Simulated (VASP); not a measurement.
# MnV (Pm-3m) in VASP: a series of runs

MnV is run at these levels: LDA; tasks: vibrations by perturbation theory.

Everything below comes from runs of VASP 6.6.1. Logs are shortened: lines on timing, memory, paths and dates and some standing lists are left out, and cuts for length are marked.

## (1) The cell of the first run

Symmetry: Pm-3m, No. 221, cubic system. The conventional cell has a = 2.811 Å, b = 2.811 Å, c = 2.811 Å, α = 90.00°, β = 90.00°, γ = 90.00°. Within 3.2 Å of Mn (site symmetry m-3m) lie 8 V at 2.43 Å and 6 Mn at 2.81 Å. Within 3.2 Å of V (site symmetry m-3m) lie 8 Mn at 2.43 Å and 6 V at 2.81 Å.

## (2) Vibrations by perturbation theory, LDA

Input file INCAR:

```
SYSTEM = MnV
PREC = Accurate
ENCUT = 520
EDIFF = 1E-8
ISMEAR = -1
SIGMA = 0.15
LREAL = .FALSE.
LASPH = .TRUE.
NELM = 100
ALGO = Normal
ISIF = 2
LWAVE = .FALSE.
LCHARG = .FALSE.
GGA = CA
IBRION = 8
NSW = 1
```

Input file KPOINTS:

```
Automatic mesh
0
G
  14 14 14
  0 0 0
```

Input file POSCAR:

```
MnV
1.0
    2.8111210679      0.0000000000      0.0000000000
    0.0000000000      2.8111210679      0.0000000000
    0.0000000000      0.0000000000      2.8111210679
Mn V
1 1
Direct
    0.0000000000      0.0000000000      0.0000000000
    0.5000000000      0.5000000000      0.5000000000
```

Potentials or basis: VASP PAW LDA potentials, release 64 (Mn_pv, V_sv).

The run is started by

```
$ cat potpaw_LDA.64/Mn_pv/POTCAR potpaw_LDA.64/V_sv/POTCAR > POTCAR
$ mpirun -np 1 vasp_std > vasp.out
```

OUTCAR:

```text
SYSTEM = MnV
   PREC = Accurate
   ENCUT = 520
   EDIFF = 1E-8
   ISMEAR = -1
   LREAL = .FALSE.
   LASPH = .TRUE.
   NELM = 100
   ISIF = 2
   GGA = CA
   IBRION = 8
   NSW = 1

 ion  position               nearest neighbor table
   1  0.000  0.000  0.000-   2 2.43   2 2.43   2 2.43   2 2.43   2 2.43   2 2.43   2 2.43   2 2.43

   2  0.500  0.500  0.500-   1 2.43   1 2.43   1 2.43   1 2.43   1 2.43   1 2.43   1 2.43   1 2.43

  LATTYP: Found a simple cubic cell.
 ALAT       =     2.8111210679

  Lattice vectors:

 A1 = (   2.8111210679,   0.0000000000,   0.0000000000)
 A2 = (   0.0000000000,   2.8111210679,   0.0000000000)
 A3 = (   0.0000000000,   0.0000000000,   2.8111210679)

Analysis of symmetry for initial positions (statically):
=====================================================================
 Subroutine PRICEL returns:
 Original cell was already a primitive cell.

 Routine SETGRP: Setting up the symmetry group for a
 simple cubic supercell.

 Subroutine GETGRP returns: Found 48 space group operations
 (whereof 48 operations were pure point group operations)
 out of a pool of 48 trial point group operations.

The static configuration has the point symmetry O_h .

Analysis of symmetry for dynamics (positions and initial velocities):
=====================================================================
 Subroutine PRICEL returns:
 Original cell was already a primitive cell.

 Routine SETGRP: Setting up the symmetry group for a
 simple cubic supercell.

 Subroutine GETGRP returns: Found 48 space group operations
 (whereof 48 operations were pure point group operations)
 out of a pool of 48 trial point group operations.

The dynamic configuration has the point symmetry O_h .

 Subroutine INISYM returns: Found 48 space group operations
 (whereof 48 operations are pure point group operations),
 and found     1 'primitive' translations

----------------------------------------------------------------------------------------

                                     Primitive cell

  volume of cell :      22.2146

  direct lattice vectors                    reciprocal lattice vectors
     2.811121068  0.000000000  0.000000000     0.355729965  0.000000000  0.000000000
     0.000000000  2.811121068  0.000000000     0.000000000  0.355729965  0.000000000
     0.000000000  0.000000000  2.811121068     0.000000000  0.000000000  0.355729965

  length of vectors
     2.811121068  2.811121068  2.811121068     0.355729965  0.355729965  0.355729965

  position of ions in fractional coordinates (direct lattice)
     0.000000000  0.000000000  0.000000000
     0.500000000  0.500000000  0.500000000

  ion indices of the primitive-cell ions
   primitive index   ion index
                 1           1
                 2           2

----------------------------------------------------------------------------------------

 KPOINTS: Automatic mesh

Automatic generation of k-mesh.
 Grid dimensions read from file:
 generate k-points for:   14   14   14

 Generating k-lattice:

  Cartesian coordinates                     Fractional coordinates (reciprocal lattice)
     0.025409283  0.000000000  0.000000000     0.071428571  0.000000000  0.000000000
     0.000000000  0.025409283  0.000000000     0.000000000  0.071428571  0.000000000
     0.000000000  0.000000000  0.025409283     0.000000000  0.000000000  0.071428571

  Length of vectors
     0.025409283  0.025409283  0.025409283

  Shift w.r.t. Gamma in fractional coordinates (k-lattice)
     0.000000000  0.000000000  0.000000000

[... 67 lines left out ...]
   IALGO  =     38    algorithm
   IMIX   =      4    mixing-type and parameters
     AMIX     =   0.40;   BMIX     =  1.00
     AMIX_MAG =   1.60;   BMIX_MAG =  1.00
  volume/ion in A,a.u.               =      11.11        74.96
  Fermi-wavevector in a.u.,A,eV,Ry     =   1.725254  3.260257 40.497763  2.976502
  Thomas-Fermi vector in A             =   2.800789
   LORBIT       =      0    0 simple, 1 ext, 2 COOP (PROOUT), +10 PAW based schemes
   GGA     = CA    functional components
   LHFCALC =     F    Hartree Fock is set to
   AEXX    =    0.0000 exact exchange contribution
   IVDW    =     0    specifies the selected vdW correction
   LEPSILON=     F    determine dielectric tensor
   LRPA    =     F    only Hartree local field effects (RPA)
 non-spin polarized calculation
  energy-cutoff  :      520.00
  volume of cell :       22.21
 maximum number of plane-waves:       624
 NGX is ok and might be reduce to    24
   NGX = 11   NGY = 11   NGZ = 11

--------------------------------------- Ionic step        1  -------------------------------------------

 number of electron      26.0000015 magnetization

 Free energy of the ion-electron system (eV)
  ---------------------------------------------------
  ext. energy  EPLUGINS =         0.00000000
  ---------------------------------------------------
  free energy    TOTEN  =       -20.74558078 eV

  energy without entropy =      -20.66492583  energy(sigma->0) =      -20.70525331

 E-fermi :  11.3499     XC(G=0): -14.2627

 val. band max:       11.3305358678   @ k =   0.4286   0.1429   0.0000
 cond. band min:      11.3539435396   @ k =   0.5000   0.1429   0.0714
 fundamental gap:      0.0234076719
 Fermi energy:        11.3499395126

 k-point     1 :       0.0000    0.0000    0.0000
  band No.  band energies     occupation
      1     -52.1346      2.00000
      2     -36.1654      2.00000
      3     -36.1654      2.00000
      4     -36.1654      2.00000
      5     -26.2415      2.00000
      6     -26.2415      2.00000
[... 457 lines left out ...]
      4     -36.1444      2.00000
      5     -26.5027      2.00000
      6     -26.3484      2.00000
[... 9 lines left out ...]
     16      12.8251      0.00011
     17      13.0628      0.00002

 [... further k-points ...]
[... 5 lines left out ...]
  --------------------------------------------------------------------------------------
  -------------------------------------------------------------------------------------
  Total        0.0802079      0.0802079      0.0802079      0.0000000      0.0000000      0.0000000
  in kB        5.7848093      5.7848093      5.7848093      0.0000000      0.0000000      0.0000000
  external PRESSURE =       5.7848093 kB  Pullay stress =       0.0000000 kB

 VOLUME and BASIS-vectors are now :
 -----------------------------------------------------------------------------
  energy-cutoff  :      520.00
  volume of cell :       22.21
      direct lattice vectors                 reciprocal lattice vectors
     2.811121068  0.000000000  0.000000000     0.355729965  0.000000000  0.000000000
     0.000000000  2.811121068  0.000000000     0.000000000  0.355729965  0.000000000
     0.000000000  0.000000000  2.811121068     0.000000000  0.000000000  0.355729965

 POSITION                                       TOTAL-FORCE (eV/Angst)
 -----------------------------------------------------------------------------------
      0.00000      0.00000      0.00000         0.000000      0.000000      0.000000
      1.40556      1.40556      1.40556         0.000000      0.000000      0.000000
 -----------------------------------------------------------------------------------
    total drift:                                0.000000      0.000000     -0.000000

  FREE ENERGIE OF THE ION-ELECTRON SYSTEM (eV)
  ---------------------------------------------------
  free  energy   TOTEN  =       -20.7455807835 eV

  energy  without entropy=      -20.6649258294  energy(sigma->0) =      -20.70525331

[... ionic steps 2 to 3 ...]

--------------------------------------- Ionic step        4  -------------------------------------------

------------------------ aborting loop because EDIFF is reached ----------------------------------------

[... ionic steps 5 to 6 ...]

--------------------------------------- Ionic step        7  -------------------------------------------

 Free energy of the ion-electron system (eV)
  ---------------------------------------------------
  ---------------------------------------------------
  free energy    TOTEN  =        -0.96192573 eV

  energy without entropy =       -0.96192594

------------------------ aborting loop because EDIFF is reached ----------------------------------------

 INTERNAL STRAIN TENSOR  FOR ION    2  DIRECTION 1   (eV/Angst):
 -----------------------------------------------------------------------------
    -0.04806 -0.00000 -0.00000
     0.00000  0.02376  0.00000
    -0.00000  0.00000  0.02376

 INTERNAL STRAIN TENSOR FOR ION    2 for displacements in x,y,z  (eV/Angst):
          X           Y           Z          XY          YZ          ZX
  --------------------------------------------------------------------------------
  x     0.00000     0.00000     0.00000     0.00000     0.00000     0.00000
  y     0.00000     0.00000     0.00000     0.00000     0.00000     0.00000
  z     0.00000     0.00000     0.00000     0.00000     0.00000     0.00000

 SECOND DERIVATIVES (NOT SYMMETRIZED)
 ------------------------------------
               1X          1Y          1Z          2X          2Y          2Z
  1X    -6.620048    0.000000    0.000000    6.620048   -0.000000   -0.000000
  1Y     0.000000   -6.620048    0.000000   -0.000000    6.620048   -0.000000
  1Z     0.000000    0.000000   -6.620048   -0.000000   -0.000000    6.620048
  2X     6.569763    0.000000    0.000000   -6.569763   -0.000000    0.000000
  2Y     0.000000    6.569763   -0.000000   -0.000000   -6.569763    0.000000
  2Z    -0.000000    0.000000    6.569763    0.000000    0.000000   -6.569763

 Eigenvectors and eigenvalues of the dynamical matrix
 ----------------------------------------------------

   1 f  =    7.808351 THz    49.061315 2PiTHz  260.458549 cm-1    32.292730 meV
             X         Y         Z           dx          dy          dz
      0.000000  0.000000  0.000000     0.000000    0.695003    0.000000
      1.405561  1.405561  1.405561     0.000000   -0.719007    0.000000
[... 21 lines left out ...]
   6 f/i=    0.014876 THz     0.093467 2PiTHz    0.496204 cm-1     0.061521 meV
             X         Y         Z           dx          dy          dz
      0.000000  0.000000  0.000000    -0.639875   -0.327919   -0.000000
      1.405561  1.405561  1.405561    -0.618512   -0.316971    0.000000

--------------------------------------------------------------------------------------------------------

 ELASTIC MODULI CONTR FROM IONIC RELAXATION (kBar)
 Direction    XX          YY          ZZ          XY          YZ          ZX
 --------------------------------------------------------------------------------
 XX           0.0000      0.0000      0.0000      0.0000      0.0000      0.0000
 YY           0.0000      0.0000      0.0000      0.0000      0.0000      0.0000
 ZZ           0.0000      0.0000      0.0000      0.0000      0.0000      0.0000
 XY           0.0000      0.0000      0.0000      0.0000      0.0000      0.0000
 YZ           0.0000      0.0000      0.0000      0.0000      0.0000      0.0000
 ZX           0.0000      0.0000      0.0000      0.0000      0.0000      0.0000
 --------------------------------------------------------------------------------
```

It took 4.9 min on 1 thread of Intel Xeon 8259CL, shared host; peak memory 0.39 GiB.

What came out:

```yaml
Highest_phonon_frequency_at_Γ: 260 cm⁻¹
```

Phonon frequencies in cm⁻¹ (negative: imaginary):
```
              q point        frequencies
(0.000, 0.000, 0.000)  0 0 0 260 260 260
```

Caveat: the run has no spin polarisation. Spin polarisation is off, so any magnetic state and its effect on volume and gap are missing.

[end of part 1 of 2]
